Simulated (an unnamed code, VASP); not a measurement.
# One calculation of KF, two programs

INCAR

```
PREC     = Accurate       # precision mode
ENCUT    = 600            # plane-wave cutoff, eV
EDIFF    = 1E-7           # SCF threshold, eV
ISMEAR   = 0              # smearing method
SIGMA    = 0.15           # smearing width, eV
LREAL    = F              # projectors in reciprocal space
LASPH    = T              # aspherical terms in the spheres
NELM     = 80             # most SCF steps
ALGO     = Normal         # electronic algorithm
ISIF     = 3              # what is computed and relaxed
LWAVE    = F              # write WAVECAR
LCHARG   = F              # write CHGCAR
GGA      = PE             # functional
IBRION   = 2              # ionic algorithm
NSW      = 36             # ionic steps
EDIFFG   = -0.08          # ionic threshold
```

Contents of KPOINTS:

```
regular mesh
0
Gamma
  4 4 4
```

The input POSCAR:

```
KF
1.0
    3.7965854900      0.0000000000      0.0000000000
   -1.8982927500      3.2879394800      0.0000000000
    0.0000000000      0.0000000000      3.7633049400
K F
1 1
Direct
    0.0000000000      0.0000000000      0.5000000000
    0.6666666700      0.3333333300      0.0000000000
```

Input for the unnamed code:

```yaml
crystal:
  lattice:
    - [3.79658549, 0.0, 0.0]
    - [-1.89829275, 3.28793948, 0.0]
    - [0.0, 0.0, 3.76330494]
  atoms:
    - { symbol: K, position: [0.0, 0.0, 0.5] }
    - { symbol: F, position: [0.66666667, 0.33333333, 0.0] }
basis:
  ecutwfc: 420
kpoints:
  mp_grid: { grid: [4, 4, 4] }
hamiltonian:
  xc: pbe
scf:
  occupations: { method: gaussian, width: 0.15 }
  lower_state_search: "off"
output:
  forces: true
  stress: true
  eigenvalues: true
relax:
  adjacent_minimum: "off"
  f_tol: 0.08
  max_steps: 16
  cell: { stress_tol: 0.8 }
```

Change from the starting cell: species swapped into the GdTe type (P-6m2, No. 187).

Alike in both runs: task relaxation of cell and atoms; functional PBE; k mesh 4 × 4 × 4; occupations gaussian, width 0.15 eV; no spin polarisation.

```csv
,VASP,unnamed code
version,VASP 6.6.1,unnamed code
potentials or method,"VASP PAW PBE potentials, release 64 (K_sv, F), cutoff 600 eV","scalar-relativistic, plane waves, PAW"
valence electrons in the cell,16,16
```

|  | VASP | unnamed code | unnamed code less VASP |
| --- | --- | --- | --- |
| gap on the k mesh at the Fermi level, each at its own relaxed structure (eV) | 5.63 | 5.66 | +0.023 |
| relaxed volume (Å³/atom) | 19.83 | 19.79 | -0.040 |
| relaxed cell length with the largest relative difference (Å) | 3.697 | 3.690 | -0.0073 |

The k mesh is coarse, so the values compare programs but aren't converged. Noted on VASP's run: the volume moved by over 15 %.

How long it took:

|  | unnamed code | VASP |
| --- | --- | --- |
| wall time | 4.2 s | not given |
| run on | 1 thread | 1 core |
| processor | Arm Neoverse V2 | AMD EPYC 9R45 (Zen 5) |
| launch command | `dft run input.yaml --threads 1 --pin off --max-ram 2560MiB --backend cpu --events-out ev --progress --plain --runs-dir out` | `mpirun -np 1 vasp_std > vasp.out` |

Each run was timed once on a shared host, so it is rough. The unnamed code's time covers its whole relaxation, of 6 steps. The unnamed code was a development build. These times show the scale of the cost.
